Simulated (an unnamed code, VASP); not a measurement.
## Be in VASP and in the unnamed code

INCAR

```
SYSTEM = Be
PREC     = Accurate       ! precision mode
ENCUT    = 600            ! plane-wave cutoff, eV
EDIFF    = 1E-6           ! SCF threshold, eV
ISMEAR   = -1             ! smearing method
SIGMA    = 0.1            ! smearing width, eV
LREAL    = .FALSE.        ! projectors in reciprocal space
LASPH    = .TRUE.         ! aspherical terms in the spheres
NELM     = 100            ! most SCF steps
ALGO     = Normal         ! electronic algorithm
ISIF     = 3              ! what is computed and relaxed
LWAVE    = .FALSE.        ! write WAVECAR
LCHARG   = .FALSE.        ! write CHGCAR
GGA      = PS             ! functional
IBRION   = 2              ! ionic algorithm
NSW      = 80             ! ionic steps
EDIFFG   = -0.01          ! ionic threshold
```

Contents of KPOINTS:

```
Automatic mesh
0
G
  16 16 5
  0 0 0
```

File POSCAR:

```
Be
1.0
    2.2554104699      0.0000000000      0.0000000000
   -1.1277052350      1.9532427629      0.0000000000
    0.0000000000      0.0000000000      7.3661705948
Be
4
Direct
    0.0000000000      0.0000000000      0.0000000000
    0.0000000000      0.0000000000      0.5000000000
    0.3333333333      0.6666666667      0.2500000000
    0.6666666667      0.3333333333      0.7500000000
```

Input for the unnamed code:

```yaml
crystal:
  lattice:
    - [2.2554104699, 0.0, 0.0]
    - [-1.127705235, 1.9532427629, 0.0]
    - [0.0, 0.0, 7.3661705948]
  atoms:
    - { symbol: Be, position: [0.0, 0.0, 0.0] }
    - { symbol: Be, position: [0.0, 0.0, 0.5] }
    - { symbol: Be, position: [0.3333333333, 0.6666666667, 0.25] }
    - { symbol: Be, position: [0.6666666667, 0.3333333333, 0.75] }
hamiltonian:
  xc: pbesol
  pseudopotentials:
    kind: paw
    paw:
      Be: "pseudopotentials/Be.paw"
basis:
  ecutwfc: 420
  fft_grid_basis: typed
kpoints:
  mp_grid: { grid: [16, 16, 5], shift: [0, 0, 0] }
magnetization:
  spin_polarized: false
scf:
  occupations: { method: fermi_dirac, width: 0.1 }
relax:
  max_steps: 60
  f_tol: 0.01
  cell: {}
output:
  write_density: true
  write_potential: true
  elf: true
  volumetric_format: npy
```

Alike in both runs: task relaxation of cell and atoms; functional PBEsol; k mesh 16 × 16 × 5; occupations fermi-dirac, width 0.1 eV; no spin polarisation.

|  | VASP | unnamed code |
| --- | --- | --- |
| version | VASP 6.6.1 | unnamed code |
| potentials or method | VASP PAW PBE potentials, release 64 (Be) | plane waves (420 eV) with PAW, scalar-relativistic |
| plane-wave cutoff (eV) | 600 | 420 |
| valence electrons in the cell | 8 | 8 |

The unnamed code gave:

- relaxed volume (Å³/atom): 7.83
- relaxed length of the cell vector where the two differ most in proportion (Å): 2.247

Task: What did VASP give for the same quantities?

Result: Relaxed volume (Å³/atom): 7.86; relaxed length of the cell vector where the two differ most in proportion (Å): 2.250.

VASP's potentials were made for PBE, not for PBEsol, and the unnamed code warns of the same on its side.

Run times:

- unnamed code: 3.8 s of wall time on 2 threads of an Intel Xeon Platinum 8259CL (Skylake/Cascade Lake).

Each run was timed once on a host shared with other jobs, which can slow it. The unnamed code's time covers its whole relaxation, of 5 steps. The unnamed code was a development build.
